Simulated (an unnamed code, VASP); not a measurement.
# One calculation of Be2P3, two programs

```xyz
10
Lattice="2.9994 1.7317 4.2285 -2.9994 1.7317 4.2285 0.0000 -3.4634 4.2285" Properties=species:S:1:pos:R:3 pbc="T T T"
Be    0.0000    0.0000   10.6402
Be    0.0000    0.0000    8.3879
Be    0.0000    0.0000    2.0452
Be    0.0000    0.0000    4.2975
P    -0.9342   -1.7317    5.2856
P     1.9668    0.0568    5.2856
P    -1.0326    1.6748    5.2856
P     0.9342    1.7317    7.3998
P    -1.9668   -0.0568    7.3998
P     1.0326   -1.6748    7.3998
```

Alike in both runs: functional PBE; k mesh 12 × 12 × 12; occupations gaussian, width 0.1 eV; no spin polarisation.

The unnamed code relaxed the structure, and its values are those at the end. VASP's run is a single point on that final structure, the one shown.

|  | VASP | unnamed code |
| --- | --- | --- |
| version | VASP 6.6.1 | unnamed code |
| potentials or method | VASP PAW PBE potentials, release 64 (Be, P) | scalar-relativistic, plane waves, PAW |
| plane-wave cutoff (eV) | 520 | 420 |
| valence electrons in the cell | 38 | 38 |

The unnamed code gave:

```
gap on the k mesh at the Fermi level (eV) : none
pressure (GPa)                            : 0.0
rms of the force components (eV/Å)        : 0.000
```

Question: Estimate VASP's values.

Answer: gap on the k mesh at the Fermi level (eV): none; pressure (GPa): 0.0; rms of the force components (eV/Å): 0.004.

A gap of «none» marks a metal or a gap that the smearing closes.

Time and hardware:

- unnamed code: 254 s of wall time on 1 thread of an Intel Xeon 6975P-C (Granite Rapids), started by `dft run input.yaml --threads 1 --pin off --max-ram 2560MiB --backend cpu --events-out ev --progress --plain --runs-dir out`.

Each run was timed once on a host shared with other jobs, which can slow it. The unnamed code's time covers its whole relaxation, of 12 steps. The unnamed code was a development build.
